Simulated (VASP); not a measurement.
Here is a VASP 6.6.1 calculation.

The input INCAR:

```
SYSTEM = AlSi12N16
PREC = Accurate
ENCUT = 520
EDIFF = 1E-6
ISMEAR = -1
SIGMA = 0.01
LREAL = .False.
LASPH = .True.
NELM = 200
ALGO = Normal
ISIF = 2
LWAVE = .False.
LCHARG = .True.
ISPIN = 2
MAGMOM = 0 0.05 0 0.02 0 0.02 0 0.02 0 0.02 0 0 0 0 0 0 0.02 0.03 0 0 0 0 0 0.01 0 0.03 0.01 0 0.03
LORBIT = 11
NUPDOWN = 1.0
GGA = PE
LELF = .True.
LVHAR = .True.
NBANDS = 90
GGA_COMPAT = .False.
```

File KPOINTS:

```
Automatic mesh
0
Gamma
  1 1 1
  0 0 0
```

Contents of POSCAR:

```
AlSi12N16
1.0
    7.6633883300      0.0000000000      0.0000000000
   -3.8316941700      6.6366889800      0.0000000000
    0.0000000000      0.0000000000      5.8522780000
Si N Al
12 16 1
Direct
    0.2333975939      0.8229955916      0.3760631771
    0.3887200287      0.2333630093      0.1291564797
    0.8256228824      0.5978936337      0.1292736206
    0.1815596042      0.4086893440      0.3664316358
    0.5962943634      0.7730848864      0.3792006177
    0.7585263852      0.1776753633      0.1292776215
    0.2334778121      0.8229684777      0.8824410729
    0.4211102534      0.2322717550      0.6290632150
    0.8288199359      0.6055942089      0.6292786369
    0.1816827352      0.4088164433      0.8923053556
    0.5964310889      0.7731659456      0.8792673711
    0.7714698248      0.1798498609      0.6292508562
    0.3362719255      0.6668412644      0.3722695503
    0.6540400632      0.3379017988      0.1291910890
    0.9689276981      0.6666295161      0.3794597761
    0.2924152677      0.9668729771      0.1292343680
    0.6886136169      0.7252124411      0.1292465282
    0.2988292742      0.2618682215      0.3975927626
    0.0234433405      0.3272566501      0.1292888847
    0.6959565604      0.0362680245      0.3816646727
    0.3363989987      0.6668953328      0.8862144874
    0.6764879837      0.3420324775      0.6291898710
    0.9689746881      0.6664714159      0.8790974233
    0.3099782388      0.9626910662      0.6292600388
    0.6389685427      0.6730415339      0.6292460965
    0.2984019893      0.2614114280      0.8605683126
    0.0385834483      0.3274018819      0.6293398454
    0.6958492139      0.0362992134      0.8768679940
    0.0450473229      0.0451766170     -0.3699135607
```

Potentials or basis: VASP PAW PBE potentials, release 64 (Si, N, Al).

The run is started by

```sh
$ cat potpaw_PBE.64/Si/POTCAR potpaw_PBE.64/N/POTCAR potpaw_PBE.64/Al/POTCAR > POTCAR
$ mpirun -np 1 vasp_gam > vasp.out
```

Q: What does it give for the pressure?

A: 4.7 GPa.

Q: What does it give for the largest force?

A: 0.040 eV/Å.

Forces in eV/Å, atoms in the order of the input:
```
Si  -0.003  0.005  0.007
Si  -0.003 -0.009 -0.005
Si   0.000  0.009 -0.001
Si   0.000 -0.012  0.004
Si   0.005  0.005 -0.003
Si   0.007 -0.009 -0.002
Si  -0.006  0.007 -0.007
Si  -0.032 -0.023  0.007
Si   0.005  0.001  0.000
Si   0.001 -0.019 -0.012
Si   0.001  0.004  0.005
Si  -0.003 -0.013  0.001
N   -0.007 -0.001 -0.003
N    0.000  0.003 -0.001
N    0.000  0.001 -0.002
N    0.001  0.002  0.002
N    0.000 -0.008 -0.001
N   -0.004  0.008  0.008
N    0.008  0.005  0.004
N    0.004  0.004  0.003
N   -0.005  0.000  0.004
N   -0.003  0.001  0.001
N    0.000  0.003  0.000
N    0.000 -0.004 -0.003
N    0.008  0.017  0.000
N    0.002  0.018  0.000
N    0.002  0.003  0.000
N    0.007  0.004 -0.004
Al   0.014  0.000 -0.003
```

Caveat: the k points lie up to 1.07 Å⁻¹ apart; the total moment is fixed, so each spin has its own Fermi level.

Run time: the PBE single point behind this (29 atoms in its input) took 2.2 min (wall time) on one MPI rank of Intel Xeon Platinum 8259CL (Skylake/Cascade Lake). The host was shared, so the time is rough.
